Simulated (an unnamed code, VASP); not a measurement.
## C in VASP and in the unnamed code

File INCAR:

```
SYSTEM = C
PREC = Accurate
ENCUT = 600
EDIFF = 1E-7
ISMEAR = 0
SIGMA = 0.02
LREAL = .False.
LASPH = .True.
NELM = 120
ALGO = Normal
ISIF = 3
LWAVE = .False.
LCHARG = .False.
GGA = CA
IBRION = 2
NSW = 100
EDIFFG = -0.002
GGA_COMPAT = .False.
NELMIN = 4
```

Contents of KPOINTS:

```
Automatic mesh
0
Gamma
  12 12 12
  0 0 0
```

POSCAR

```
C
1.0
    0.0000000000      1.7657957124      1.7657957124
    1.7657957124      0.0000000000      1.7657957124
    1.7657957124      1.7657957124      0.0000000000
C
2
Direct
    0.0000000000      0.0000000000      0.0000000000
    0.2500000000      0.2500000000      0.2500000000
```

Input for the unnamed code:

```yaml
crystal:
  lattice:
    - [0.0, 1.7657957124, 1.7657957124]
    - [1.7657957124, 0.0, 1.7657957124]
    - [1.7657957124, 1.7657957124, 0.0]
  atoms:
    - { symbol: C, position: [0.0, 0.0, 0.0] }
    - { symbol: C, position: [0.25, 0.25, 0.25] }
basis:
  ecutwfc: 420
kpoints:
  mp_grid: { grid: [12, 12, 12] }
hamiltonian:
  xc: lda
  pseudopotentials: { kind: paw, paw: { folder: soft_1 } }
scf:
  occupations: { method: gaussian, width: 0.02 }
output:
  forces: true
  stress: true
  eigenvalues: true
relax:
  adjacent_minimum: "off"
  f_tol: 0.002
  max_steps: 80
  cell: { stress_tol: 0.02 }
```

Alike in both runs: task relaxation of cell and atoms; functional LDA; k mesh 12 × 12 × 12; occupations gaussian, width 0.02 eV; no spin polarisation.

```csv
,VASP,unnamed code
version,VASP 6.6.1,unnamed code
potentials or method,"VASP PAW LDA potentials, release 64 (C), cutoff 600 eV","scalar-relativistic, plane waves, PAW"
valence electrons in the cell,8,8
```

```csv
,VASP,unnamed code,unnamed code less VASP
"gap on the k mesh at the Fermi level, each at its own relaxed structure (eV)",4.19,4.20,+0.009
relaxed volume (Å³/atom),5.52,5.51,-0.011
relaxed cell length with the largest relative difference (Å),2.499,2.497,-0.0017
```

LDA's correlation is that of Perdew and Zunger in VASP and of Perdew and Wang (1992) in the unnamed code.

Cost of the runs:

|  | VASP | unnamed code |
| --- | --- | --- |
| wall time | not given | 0.96 s |
| run on | 1 core | 2 threads |
| processor | Intel Xeon Platinum 8375C (Ice Lake) | Intel Xeon 6975P-C (Granite Rapids) |
| launch command | `mpirun -np 1 vasp_std > vasp.out` | `dft run input.yaml --threads 2 --pin off --max-ram 5120MiB --backend cpu --events-out ev --progress --plain --runs-dir out` |

Each run was timed once on a host shared with other jobs, which can slow it. The unnamed code's time covers its whole relaxation, of 4 steps. The unnamed code was a development build. These times show the scale of the cost.
